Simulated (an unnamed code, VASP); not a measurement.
**Zn in VASP and in the unnamed code**

POSCAR

```
Zn
1.0
    2.7195443458      0.0000000000      0.0000000000
   -1.3597721729      2.3551944902      0.0000000000
    0.0000000000      0.0000000000      5.0251888951
Zn
2
Direct
    0.3333333333      0.6666666667      0.2500000000
    0.6666666667      0.3333333333      0.7500000000
```

File INCAR.step1:

```
SYSTEM = Zn
ALGO = Normal
EDIFF = 1E-4
ENCUT = 520
GGA = PE
ISMEAR = -1
LASPH = .TRUE.
LCHARG = .FALSE.
LREAL = .FALSE.
LWAVE = .TRUE.
NBANDS = 19
NELM = 100
PREC = Accurate
SIGMA = 0.1
```

File INCAR.step2:

```
SYSTEM = Zn
ALGO = Normal
EDIFF = 1E-7
ENCUT = 520
ISIF = 2
ISMEAR = -1
ISTART = 1
LASPH = .TRUE.
LCHARG = .FALSE.
LMIXTAU = .TRUE.
LREAL = .FALSE.
LWAVE = .FALSE.
METAGGA = R2SCAN
NBANDS = 19
NELM = 100
PREC = Accurate
SIGMA = 0.1
```

KPOINTS

```
k-points
0
G
  23 23 11
  0 0 0
```

Input for the unnamed code:

```yaml
crystal:
  lattice:
    - [2.7195443458, 0.0, 0.0]
    - [-1.3597721729, 2.3551944902, 0.0]
    - [0.0, 0.0, 5.0251888951]
  atoms:
    - { symbol: Zn, position: [0.3333333333, 0.6666666667, 0.25] }
    - { symbol: Zn, position: [0.6666666667, 0.3333333333, 0.75] }
hamiltonian:
  xc: r2scan
  pseudopotentials:
    kind: paw
    paw:
      Zn: "pseudopotentials/Zn.paw"
basis:
  ecutwfc: 500
  fft_grid_basis: typed
kpoints:
  mp_grid: { grid: [23, 23, 11], shift: [0, 0, 0] }
magnetization:
  spin_polarized: false
scf:
  occupations: { method: fermi_dirac, width: 0.1 }
output:
  stress: true
```

Alike in both runs: task single point; functional r2SCAN; k mesh 23 × 23 × 11; occupations fermi-dirac, width 0.1 eV; no spin polarisation.

|  | VASP | unnamed code |
| --- | --- | --- |
| version | VASP 6.6.1 | unnamed code |
| potentials or method | VASP PAW PBE potentials, release 64 (Zn) | plane waves (500 eV) with PAW, scalar-relativistic |
| plane-wave cutoff (eV) | 520 | 500 |
| valence electrons in the cell | 24 | 24 |

The unnamed code gave:

| Property | Result |
| --- | --- |
| pressure (GPa) | -7.7 |
| traceless stress, the component that is largest in VASP (GPa) | 2.38 |

Problem. What did VASP give for the same quantities?

Solution. Pressure (GPa): -7.4; traceless stress, the component that is largest in VASP (GPa): 2.43.

VASP's potentials were made for PBE, not for r2SCAN.
